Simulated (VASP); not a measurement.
# Hf (P6_3/mmc) in VASP: single point with LDA

Aim: the single point of Hf with LDA.

Everything below comes from runs of VASP 6.6.1. Logs are shortened: lines on timing, memory, paths and dates and some standing lists are left out, and cuts for length are marked.

## Step 1: The cell of the first run

Symmetry: P6_3/mmc, No. 194, hexagonal system. Conventional cell: a = 3.121 Å, b = 3.121 Å, c = 4.939 Å, α = 90.00°, β = 90.00°, γ = 120.00°. Within 4.0 Å of Hf (site symmetry -6m2) lie 12 Hf at 3.06 to 3.12 Å.

## Step 2: Single point, LDA

INCAR reads:

```
ALGO = Normal ; EDIFF = 1E-6
ENCUT = 500 ; GGA = CA
GGA_COMPAT = False ; ISIF = 2
ISMEAR = 0 ; LASPH = True
LCHARG = True ; LELF = True
LREAL = False ; LVHAR = True
LWAVE = False ; NBANDS = 17
NELM = 120 ; PREC = Accurate
SIGMA = 0.1
```

KPOINTS reads:

```
k-points
0
Gamma
  15 15 8
```

POSCAR reads:

```
Hf
1.0
    3.1209296427      0.0000000000      0.0000000000
   -1.5604648213      2.7028043540      0.0000000000
    0.0000000000      0.0000000000      4.9386878265
Hf
2
Direct
    0.3333333333      0.6666666667      0.2500000000
    0.6666666667      0.3333333333      0.7500000000
```

Potentials or basis: VASP PAW LDA potentials, release 64 (Hf_pv).

Run with:

```bash
cat potpaw_LDA.64/Hf_pv/POTCAR > POTCAR
mpirun -np 1 vasp_std > vasp.out
```

OUTCAR:

```text
EDIFF = 1E-6
   ENCUT = 500
   GGA = CA
   ISIF = 2
   ISMEAR = 0
   LASPH = True
   LREAL = False
   NELM = 120
   PREC = Accurate

 ion  position               nearest neighbor table
   1  0.333  0.667  0.250-   2 3.06   2 3.06   2 3.06   2 3.06   2 3.06   2 3.06
   2  0.667  0.333  0.750-   1 3.06   1 3.06   1 3.06   1 3.06   1 3.06   1 3.06

  LATTYP: Found a hexagonal cell.
 ALAT       =     3.1209296427
 C/A-ratio  =     1.5824412569

  Lattice vectors:

 A1 = (   3.1209296427,   0.0000000000,   0.0000000000)
 A2 = (  -1.5604648213,   2.7028043540,   0.0000000000)
 A3 = (   0.0000000000,   0.0000000000,   4.9386878265)

Analysis of symmetry for initial positions (statically):
=====================================================================
 Subroutine PRICEL returns:
 Original cell was already a primitive cell.

 Routine SETGRP: Setting up the symmetry group for a
 hexagonal supercell.

 Subroutine GETGRP returns: Found 24 space group operations
 (whereof 12 operations were pure point group operations)
 out of a pool of 24 trial point group operations.

The static configuration has the point symmetry D_3d.
 The point group associated with its full space group is D_6h.

Analysis of symmetry for dynamics (positions and initial velocities):
=====================================================================
 Subroutine PRICEL returns:
 Original cell was already a primitive cell.

 Routine SETGRP: Setting up the symmetry group for a
 hexagonal supercell.

 Subroutine GETGRP returns: Found 24 space group operations
 (whereof 12 operations were pure point group operations)
 out of a pool of 24 trial point group operations.

The dynamic configuration has the point symmetry D_3d.
 The point group associated with its full space group is D_6h.

 Subroutine INISYM returns: Found 24 space group operations
 (whereof 12 operations are pure point group operations),
 and found     1 'primitive' translations

----------------------------------------------------------------------------------------

                                     Primitive cell

  volume of cell :      41.6591

  direct lattice vectors                    reciprocal lattice vectors
     3.120929643  0.000000000  0.000000000     0.320417348  0.184993042  0.000000000
    -1.560464821  2.702804354  0.000000000     0.000000000  0.369986084  0.000000000
     0.000000000  0.000000000  4.938687826     0.000000000  0.000000000  0.202482934

  length of vectors
     3.120929643  3.120929643  4.938687826     0.369986084  0.369986084  0.202482934

[... 81 lines left out ...]
   LREAL  =      F    real-space projection
   EDIFFG = 0.1E-04   stopping-criterion for IOM
   NSW    =      0    number of steps for IOM
   IBRION =     -1    ionic relax: 0-MD 1-quasi-New 2-CG
   NFREE  =      0    steps in history (QN), initial steepest desc. (CG)
   ISIF   =      2    stress and relaxation
   ISYM   =      2    0-nonsym 1-usesym 2-fastsym
   POTIM  = 0.5000    time-step for ionic-motion
   TEBEG  =    0.0;   TEEND  =   0.0 temperature during run
   PSTRESS=    0.0 pullay stress
   NELECT =      20.0000    total number of electrons
   NUPDOWN=      -1.0000    fix difference up-down
   EMIN   =  10.00;   EMAX   =-10.00  energy-range for DOS
   EFERMI =   0.00;   METHOD = LEGACY
   ISMEAR =     0;   SIGMA  =   0.10  broadening in eV -4-tet -1-fermi 0-gaus
   EFERMI_NEDOS =   21; number of points for ismear=-14 and -15
   IALGO  =     38    algorithm
   IMIX   =      4    mixing-type and parameters
     AMIX     =   0.40;   BMIX     =  1.00
     AMIX_MAG =   1.60;   BMIX_MAG =  1.00
  volume/ion in A,a.u.               =      20.83       140.56
  Fermi-wavevector in a.u.,A,eV,Ry     =   1.281882  2.422406 22.357391  1.643222
  Thomas-Fermi vector in A             =   2.414226
   LORBIT       =      0    0 simple, 1 ext, 2 COOP (PROOUT), +10 PAW based schemes
   GGA     = CA    functional components
   LHFCALC =     F    Hartree Fock is set to
   AEXX    =    0.0000 exact exchange contribution
   IVDW    =     0    specifies the selected vdW correction
   LEPSILON=     F    determine dielectric tensor
   LRPA    =     F    only Hartree local field effects (RPA)
 non-spin polarized calculation
 Gauss-broadening in eV      SIGMA  =   0.10
  energy-cutoff  :      500.00
  volume of cell :       41.66
 maximum number of plane-waves:      1087
 NGX is ok and might be reduce to    24

 number of electron      19.9999997 magnetization

 Free energy of the ion-electron system (eV)
  ---------------------------------------------------
  ext. energy  EPLUGINS =         0.00000000
  ---------------------------------------------------
  free energy    TOTEN  =       -21.39369174 eV

  energy without entropy =      -21.38594541  energy(sigma->0) =      -21.38981858

 E-fermi :   5.3205     XC(G=0): -11.7999

 val. band max:        5.3155483264   @ k =   0.0000   0.0000   0.3750
 cond. band min:       5.3452334858   @ k =   0.0667   0.0000   0.2500
 fundamental gap:      0.0296851594
 Fermi energy:         5.3204694187

 k-point     1 :       0.0000    0.0000    0.0000
  band No.  band energies     occupation
      1     -25.6082      2.00000
      2     -24.6491      2.00000
      3     -24.6491      2.00000
      4     -24.4877      2.00000
      5     -24.4860      2.00000
      6     -24.4860      2.00000
[... 457 lines left out ...]
      4     -25.0090      2.00000
      5     -24.8333      2.00000
      6     -24.7691      2.00000
[... 9 lines left out ...]
     16      11.6211      0.00000
     17      12.2488      0.00000

 [... further k-points ...]

------------------------ aborting loop because EDIFF is reached ----------------------------------------

  FORCE on cell =-STRESS in cart. coord.  units (eV):
  Direction    XX          YY          ZZ          XY          YZ          ZX
  --------------------------------------------------------------------------------------
  -------------------------------------------------------------------------------------
  Total        0.0214160      0.0214160      0.0161461      0.0000000      0.0000000      0.0000000
  in kB        0.8236407      0.8236407      0.6209671      0.0000000      0.0000000      0.0000000
  external PRESSURE =       0.7560828 kB  Pullay stress =       0.0000000 kB

 VOLUME and BASIS-vectors are now :
 -----------------------------------------------------------------------------
  energy-cutoff  :      500.00
  volume of cell :       41.66
      direct lattice vectors                 reciprocal lattice vectors
     3.120929643  0.000000000  0.000000000     0.320417348  0.184993042  0.000000000
    -1.560464821  2.702804354  0.000000000     0.000000000  0.369986084  0.000000000
     0.000000000  0.000000000  4.938687826     0.000000000  0.000000000  0.202482934

 POSITION                                       TOTAL-FORCE (eV/Angst)
 -----------------------------------------------------------------------------------
     -0.00000      1.80187      1.23467        -0.000000      0.000000      0.000000
      1.56046      0.90093      3.70402         0.000000     -0.000000      0.000000
 -----------------------------------------------------------------------------------
    total drift:                                0.000000     -0.000000      0.000000

  FREE ENERGIE OF THE ION-ELECTRON SYSTEM (eV)
  ---------------------------------------------------
  free  energy   TOTEN  =       -21.3936917395 eV

  energy  without entropy=      -21.3859454107  energy(sigma->0) =      -21.38981858
```

stdout:

```text
POSCAR found type information on POSCAR Hf
 POSCAR found :  1 types and       2 ions
 scaLAPACK will be used
 LDA part: xc-table for (Slater(with rela. corr.)+CA(PZ))
 , standard interpolation
 POSCAR, INCAR and KPOINTS ok, starting setup
 FFT: planning ... GRIDC
 FFT: planning ... GRID_SOFT
 FFT: planning ... GRID
 WAVECAR not read
 entering main loop
```

Wall time 86 s (1 thread of Intel Xeon 8481C, shared host); peak memory 0.19 GiB.

Results:

```yaml
Free_energy: -21.3937 eV
Pressure: 0.1 GPa
Band_gap_on_the_k_mesh: zero (bands 10 and 11 overlap by 1.54 eV)
```

Caveat: spin-orbit coupling is left out, which moves the levels of the heavy elements.

The gap in the log of VASP goes by the Fermi energy; the results here count the filled bands.